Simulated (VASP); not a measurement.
Crystal: WS2.

```
W S
1.0
     3.18000    0.00000    0.00000
    -1.59000    2.75396    0.00000
     0.00000    0.00000   12.50000
W S
2 4
Direct
  0.66667 0.33333 0.75000
  0.33333 0.66667 0.25000
  0.66667 0.33333 0.37500
  0.33333 0.66667 0.87500
  0.66667 0.33333 0.12500
  0.33333 0.66667 0.62500
```

Base run:

| Item | Value |
| --- | --- |
| Program | VASP 6.6.1 |
| Functional | PBE |
| Potentials or basis | VASP PAW PBE potentials, release 64 (W_sv, S) |
| Cutoff | 520 eV |
| k mesh | 10 × 10 × 3 |
| Occupations | fermi-dirac, width 0.05 eV |
| Spin | no spin polarisation |
| Hubbard terms | W d U = 5.0 eV |

Its results: band gap on the k mesh 1.16 eV (least direct gap 2.01 eV); pressure 6.4 GPa; largest force 0.611 eV/Å.

Q: After a change of settings the same cell gave: band gap on the k mesh 1.14 eV (least direct gap 2.08 eV); pressure 3.0 GPa; largest force 0.221 eV/Å. Which change was it?
A. functional from PBE to RPBE; hubbard terms from W d U = 5.0 eV to none
B. hubbard terms from W d U = 5.0 eV to W d U = 3.0 eV; further incar settings from ALGO = Normal; EDIFF = 1e-07; NBANDS = 35 to ALGO = Normal; EDIFF = 1e-06; NBANDS = 35
C. hubbard terms from W d U = 5.0 eV to W d U = 1.0 eV

A: C.

Caveats: the cell stands under pressure; spin-orbit coupling is left out, which moves the levels of the heavy elements; this functional lacks dispersion, which binds layers or chains, so the pressure and a relaxed spacing across them are unreliable.

Wall-clock times with 6 atoms in the input: RPBE single point, 80 s on one MPI rank of Intel Xeon Platinum 8259CL (Skylake/Cascade Lake); PBE+U single point (5 runs), 87 s to 2.3 min each on one MPI rank of virtual AMD Turin. Launch command: `mpirun -np 1 vasp_std > vasp.out`. Each time covers all that its run computed. The hosts were shared, so the times are rough.
